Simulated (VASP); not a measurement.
# Cs2Hg2F5 (a cell with a defect) in VASP: single point with PBE

Aim: the single point of Cs2Hg2F5 (a cell with a defect) with PBE.

All numbers are computed with VASP 6.6.1; they aren't measurements. Logs are shortened: lines on timing, memory, paths and dates and some standing lists are left out, and cuts for length are marked.

### 1 The cell of the first run

The cell holds a defect, 9 atoms: a = 4.613 Å, b = 4.613 Å, c = 9.225 Å, α = 90.00°, β = 90.00°, γ = 90.00°.

### 2 Single point, PBE

File INCAR:

```
SYSTEM = Cs2Hg2F5
PREC     = Accurate       ! precision mode
ENCUT    = 520            ! plane-wave cutoff, eV
EDIFF    = 1E-6           ! SCF threshold, eV
ISMEAR   = -1             ! smearing method
SIGMA    = 0.1            ! smearing width, eV
LREAL    = .False.        ! projectors in reciprocal space
LASPH    = .True.         ! aspherical terms in the spheres
NELM     = 120            ! most SCF steps
ALGO     = Normal         ! electronic algorithm
ISIF     = 2              ! what is computed and relaxed
LWAVE    = .False.        ! write WAVECAR
LCHARG   = .False.        ! write CHGCAR
GGA      = PE             ! functional
NBANDS   = 48             ! bands
GGA_COMPAT= .False.
```

File KPOINTS:

```
regular mesh
0
Gamma
  3 3 2
  0 0 0
```

File POSCAR:

```
Cs2Hg2F5
1.0
    4.6127240000      0.0000000000      0.0000000000
    0.0000000000      4.6127240000      0.0000000000
    0.0000000000      0.0000000000      9.2254480000
Cs Hg F
2 2 5
Direct
    0.0003724480      0.0000511628     -0.0004458320
    0.0004342337     -0.0003399293      0.4999748522
    0.5002922351      0.4998259163      0.2586388217
    0.5003787350      0.4998666731      0.7408423959
    0.0002709895      0.4997307448      0.2813585855
    0.5003952112     -0.0001621601      0.2810818510
    0.4995891798      0.4997563262     -0.0001810210
    0.0003891410      0.4997558926      0.7193171540
    0.5004669692      0.9998681907      0.7190650254
```

Potentials or basis: VASP PAW PBE potentials, release 64 (Cs_sv, Hg, F).

Command:

```bash
> cat potpaw_PBE.64/Cs_sv/POTCAR potpaw_PBE.64/Hg/POTCAR potpaw_PBE.64/F/POTCAR > POTCAR
> mpirun -np 1 vasp_std > vasp.out
```

OUTCAR:

```text
SYSTEM = Cs2Hg2F5
   PREC = Accurate
   ENCUT = 520
   EDIFF = 1E-6
   ISMEAR = -1
   LREAL = .False.
   LASPH = .True.
   NELM = 120
   ISIF = 2
   GGA = PE

 ion  position               nearest neighbor table
   1  0.000  0.000  1.000-
   2  0.000  1.000  0.500-
   3  0.500  0.500  0.259-   6 2.32   6 2.32   5 2.32   5 2.32   7 2.39
   4  0.500  0.500  0.741-   8 2.31   8 2.31   9 2.32   9 2.32   7 2.39
   5  0.000  0.500  0.281-   3 2.32   3 2.32
   6  0.500  1.000  0.281-   3 2.32   3 2.32
   7  0.500  0.500  1.000-   3 2.39   4 2.39
   8  0.000  0.500  0.719-   4 2.31   4 2.31
   9  0.500  1.000  0.719-   4 2.32   4 2.32

  LATTYP: Found a simple tetragonal cell.
 ALAT       =     4.6127240000
 C/A-ratio  =     2.0000000000

  Lattice vectors:

 A1 = (   4.6127240000,   0.0000000000,   0.0000000000)
 A2 = (   0.0000000000,   4.6127240000,   0.0000000000)
 A3 = (   0.0000000000,   0.0000000000,   9.2254480000)

Analysis of symmetry for initial positions (statically):
=====================================================================
 Subroutine PRICEL returns:
 Original cell was already a primitive cell.

 Routine SETGRP: Setting up the symmetry group for a
 simple tetragonal supercell.

 Subroutine GETGRP returns: Found  1 space group operations
 (whereof  1 operations were pure point group operations)
 out of a pool of 16 trial point group operations.

The static configuration has the point symmetry C_1 .

Analysis of symmetry for dynamics (positions and initial velocities):
=====================================================================
 Subroutine PRICEL returns:
 Original cell was already a primitive cell.

 Routine SETGRP: Setting up the symmetry group for a
 simple tetragonal supercell.

 Subroutine GETGRP returns: Found  1 space group operations
 (whereof  1 operations were pure point group operations)
 out of a pool of 16 trial point group operations.

The dynamic configuration has the point symmetry C_1 .

 Subroutine INISYM returns: Found  1 space group operations
 (whereof  1 operations are pure point group operations),
 and found     1 'primitive' translations

----------------------------------------------------------------------------------------

                                     Primitive cell

  volume of cell :     196.2919

  direct lattice vectors                    reciprocal lattice vectors
     4.612724000  0.000000000  0.000000000     0.216791640  0.000000000  0.000000000
     0.000000000  4.612724000  0.000000000     0.000000000  0.216791640  0.000000000
     0.000000000  0.000000000  9.225448000     0.000000000  0.000000000  0.108395820

  length of vectors
     4.612724000  4.612724000  9.225448000     0.216791640  0.216791640  0.108395820

  position of ions in fractional coordinates (direct lattice)
     0.000372448  0.000051163  0.999554168
     0.000434234  0.999660071  0.499974852
     0.500292235  0.499825916  0.258638822
     0.500378735  0.499866673  0.740842396
     0.000270990  0.499730745  0.281358586
     0.500395211  0.999837840  0.281081851
     0.499589180  0.499756326  0.999818979
     0.000389141  0.499755893  0.719317154
     0.500466969  0.999868191  0.719065025

  ion indices of the primitive-cell ions
   primitive index   ion index
                 1           1
                 2           2
                 3           3
                 4           4
                 5           5
                 6           6
                 7           7
                 8           8
                 9           9

----------------------------------------------------------------------------------------

 KPOINTS: regular mesh

Automatic generation of k-mesh.
 Grid dimensions read from file:
 generate k-points for:    3    3    2

 Generating k-lattice:

  Cartesian coordinates                     Fractional coordinates (reciprocal lattice)
     0.072263880  0.000000000  0.000000000     0.333333333  0.000000000  0.000000000
     0.000000000  0.072263880  0.000000000     0.000000000  0.333333333  0.000000000
     0.000000000  0.000000000  0.054197910     0.000000000  0.000000000  0.500000000

  Length of vectors
     0.072263880  0.072263880  0.054197910

  Shift w.r.t. Gamma in fractional coordinates (k-lattice)
     0.000000000  0.000000000  0.000000000

 Subroutine IBZKPT returns following result:
 ===========================================

 Found     10 irreducible k-points:

 Following reciprocal coordinates:
            Coordinates               Weight
  0.000000  0.000000  0.000000      1.000000
  0.333333  0.000000  0.000000      2.000000
  0.000000  0.333333  0.000000      2.000000
  0.333333  0.333333  0.000000      2.000000
 -0.333333  0.333333  0.000000      2.000000
  0.000000  0.000000  0.500000      1.000000
  0.333333  0.000000  0.500000      2.000000
  0.000000  0.333333  0.500000      2.000000
  0.333333  0.333333  0.500000      2.000000
 -0.333333  0.333333  0.500000      2.000000
   k-points           NKPTS =     10   k-points in BZ     NKDIM =     10   number of bands    NBANDS=     48
   number of dos      NEDOS =    301   number of ions     NIONS =      9
   total plane-waves  NPLWV =  90720
   dimension x,y,z NGX =    36 NGY =   36 NGZ =   70
   dimension x,y,z NGXF=    72 NGYF=   72 NGZF=  140
   ions per type =               2   2   5
   NGX,Y,Z   is equivalent  to a cutoff of  12.97, 12.97, 12.61 a.u.
   NGXF,Y,Z  is equivalent  to a cutoff of  25.95, 25.95, 25.23 a.u.
 SYSTEM =  Cs2Hg2F5
   PREC   = accura    normal or accurate (medium, high low for compatibility)
   ISTART =      0    job   : 0-new  1-cont  2-samecut
   ICHARG =      2    charge: 1-file 2-atom 10-const
   ISPIN  =      1    spin polarized calculation?
   LNONCOLLINEAR =      F non collinear calculations
   LSORBIT =      F    spin-orbit coupling
   LASPH  =      T    aspherical Exc in radial PAW
   ENCUT  =  520.0 eV  38.22 Ry    6.18 a.u.   8.58  8.58 17.15*2*pi/ulx,y,z
   NELM   =    120;   NELMIN=  2; NELMDL= -5     # of ELM steps
   EDIFF  = 0.1E-05   stopping-criterion for ELM
   LREAL  =      F    real-space projection
   EDIFFG = 0.1E-04   stopping-criterion for IOM
   NSW    =      0    number of steps for IOM
   IBRION =     -1    ionic relax: 0-MD 1-quasi-New 2-CG
   NFREE  =      0    steps in history (QN), initial steepest desc. (CG)
   ISIF   =      2    stress and relaxation
   ISYM   =      2    0-nonsym 1-usesym 2-fastsym
   POTIM  = 0.5000    time-step for ionic-motion
   TEBEG  =    0.0;   TEEND  =   0.0 temperature during run
   PSTRESS=    0.0 pullay stress
   NELECT =      77.0000    total number of electrons
   NUPDOWN=      -1.0000    fix difference up-down
   EMIN   =  10.00;   EMAX   =-10.00  energy-range for DOS
   EFERMI =   0.00;   METHOD = LEGACY
   ISMEAR =    -1;   SIGMA  =   0.10  broadening in eV -4-tet -1-fermi 0-gaus
   EFERMI_NEDOS =   21; number of points for ismear=-14 and -15
   IALGO  =     38    algorithm
   IMIX   =      4    mixing-type and parameters
     AMIX     =   0.40;   BMIX     =  1.00
     AMIX_MAG =   1.60;   BMIX_MAG =  1.00
  volume/ion in A,a.u.               =      21.81       147.18
  Fermi-wavevector in a.u.,A,eV,Ry     =   1.198407  2.264661 19.540400  1.436179
  Thomas-Fermi vector in A             =   2.334297
   LORBIT       =      0    0 simple, 1 ext, 2 COOP (PROOUT), +10 PAW based schemes
   GGA     = PE    functional components
   LHFCALC =     F    Hartree Fock is set to
   AEXX    =    0.0000 exact exchange contribution
   IVDW    =     0    specifies the selected vdW correction
   LEPSILON=     F    determine dielectric tensor
   LRPA    =     F    only Hartree local field effects (RPA)
 non-spin polarized calculation
  energy-cutoff  :      520.00
  volume of cell :      196.29
 maximum number of plane-waves:      5314
 NGX is ok and might be reduce to    36
   NGX = 17   NGY = 17   NGZ = 35

 number of electron      77.0000054 magnetization

 Free energy of the ion-electron system (eV)
  ---------------------------------------------------
  ext. energy  EPLUGINS =         0.00000000
  ---------------------------------------------------
  free energy    TOTEN  =       -27.72967577 eV

  energy without entropy =      -27.66490472  energy(sigma->0) =      -27.69729025

 E-fermi :   1.4216     XC(G=0):  -8.8794

 val. band max:        1.2551446735   @ k =   0.0000   0.3333   0.0000
 cond. band min:       1.5207486680   @ k =   0.0000   0.3333   0.5000
 fundamental gap:      0.2656039946
 Fermi energy:         1.4216266357

 k-point     1 :       0.0000    0.0000    0.0000
  band No.  band energies     occupation
      1     -21.8656      2.00000
      2     -21.8111      2.00000
      3     -21.6620      2.00000
      4     -21.6554      2.00000
      5     -21.2238      2.00000
      6     -19.9674      2.00000
[... 40 lines left out ...]
     47       7.6440      0.00000
     48       8.6618      0.00000

 k-point     2 :       0.3333    0.0000    0.0000
  band No.  band energies     occupation
      1     -21.7851      2.00000
      2     -21.7542      2.00000
      3     -21.6771      2.00000
      4     -21.6634      2.00000
      5     -21.2039      2.00000
      6     -19.9855      2.00000
[... 40 lines left out ...]
     47       7.8081      0.00000
     48       8.0549      0.00000

 k-point     3 :       0.0000    0.3333    0.0000
  band No.  band energies     occupation
      1     -21.7851      2.00000
      2     -21.7541      2.00000
      3     -21.6771      2.00000
      4     -21.6634      2.00000
      5     -21.2039      2.00000
      6     -19.9855      2.00000
[... 346 lines left out ...]
     47       7.7708      0.00000
     48       7.9882      0.00000

 k-point    10 :      -0.3333    0.3333    0.5000
  band No.  band energies     occupation
      1     -21.7204      2.00000
      2     -21.7058      2.00000
      3     -21.6707      2.00000
      4     -21.6635      2.00000
      5     -21.1978      2.00000
      6     -19.9817      2.00000
[... 40 lines left out ...]
     47       7.7708      0.00000
     48       7.9882      0.00000

------------------------ aborting loop because EDIFF is reached ----------------------------------------

  FORCE on cell =-STRESS in cart. coord.  units (eV):
  Direction    XX          YY          ZZ          XY          YZ          ZX
  --------------------------------------------------------------------------------------
  -------------------------------------------------------------------------------------
  Total        4.7715006      4.7721842      1.3267137      0.0000180     -0.0001713      0.0000122
  in kB       38.9460271     38.9516068     10.8289259      0.0001469     -0.0013985      0.0000992
  external PRESSURE =      29.5755199 kB  Pullay stress =       0.0000000 kB

 VOLUME and BASIS-vectors are now :
 -----------------------------------------------------------------------------
  energy-cutoff  :      520.00
  volume of cell :      196.29
      direct lattice vectors                 reciprocal lattice vectors
     4.612724000  0.000000000  0.000000000     0.216791640  0.000000000  0.000000000
     0.000000000  4.612724000  0.000000000     0.000000000  0.216791640  0.000000000
     0.000000000  0.000000000  9.225448000     0.000000000  0.000000000  0.108395820

 POSITION                                       TOTAL-FORCE (eV/Angst)
 -----------------------------------------------------------------------------------
      0.00172      0.00024      9.22134        -0.000463     -0.000690      0.001481
      0.00200      4.61116      4.61249        -0.000436      0.001035     -0.000530
      2.30771      2.30556      2.38606        -0.000373      0.000578      0.008828
      2.30811      2.30575      6.83460         0.000324      0.000120     -0.007426
      0.00125      2.30512      2.59566         0.000533     -0.000039      0.007051
      2.30819      4.61198      2.59311         0.000036     -0.000751      0.007470
      2.30447      2.30524      9.22378         0.001157      0.000299      0.001389
      0.00180      2.30524      6.63602        -0.000763     -0.000087     -0.009306
      2.30852      4.61212      6.63370        -0.000015     -0.000465     -0.008958
 -----------------------------------------------------------------------------------
    total drift:                               -0.000135      0.000204     -0.000718

  FREE ENERGIE OF THE ION-ELECTRON SYSTEM (eV)
  ---------------------------------------------------
  free  energy   TOTEN  =       -27.7296757747 eV

  energy  without entropy=      -27.6649047176  energy(sigma->0) =      -27.69729025
```

Wall time 95 s (1 thread of Intel Xeon 8481C, shared host); peak memory 0.33 GiB.

What came out:

```
Free energy            : -27.7297 eV
Pressure               : 3.0 GPa
Largest force          : 0.009 eV/Å
Band gap on the k mesh : zero (an odd number of electrons rules out a gap without spin polarisation)
```

Forces in eV/Å, atoms in the order of the input:
```
Cs   0.000 -0.001  0.001
Cs   0.000  0.001 -0.001
Hg   0.000  0.001  0.009
Hg   0.000  0.000 -0.007
F    0.001  0.000  0.007
F    0.000 -0.001  0.007
F    0.001  0.000  0.001
F   -0.001  0.000 -0.009
F    0.000  0.000 -0.009
```

Stress tensor (GPa, compression positive):
```
3.89 0.00 0.00
0.00 3.90 0.00
0.00 0.00 1.08
```

Levels at points of the mesh, in eV from the Fermi level:
| k point | band 36 | band 37 | band 38 | band 39 | band 40 | band 41 |
| --- | --- | --- | --- | --- | --- | --- |
| (0.00, 0.00, 0.00) | -3.69 | -3.69 | -3.67 | -2.08 | -0.46 | 2.84 |
| (0.00, 0.00, 0.50) | -3.84 | -3.69 | -3.69 | -1.39 | -1.35 | 3.92 |

Caveat: the k points lie up to 0.45 Å⁻¹ apart, too coarse for converged energies and pressures of a metal; spin-orbit coupling is left out, which moves the levels of the heavy elements; an odd number of electrons without spin polarisation forces a metal; a magnetic or distorted state may lie lower.

The gap in the log of VASP goes by the Fermi energy; the results here count the filled bands.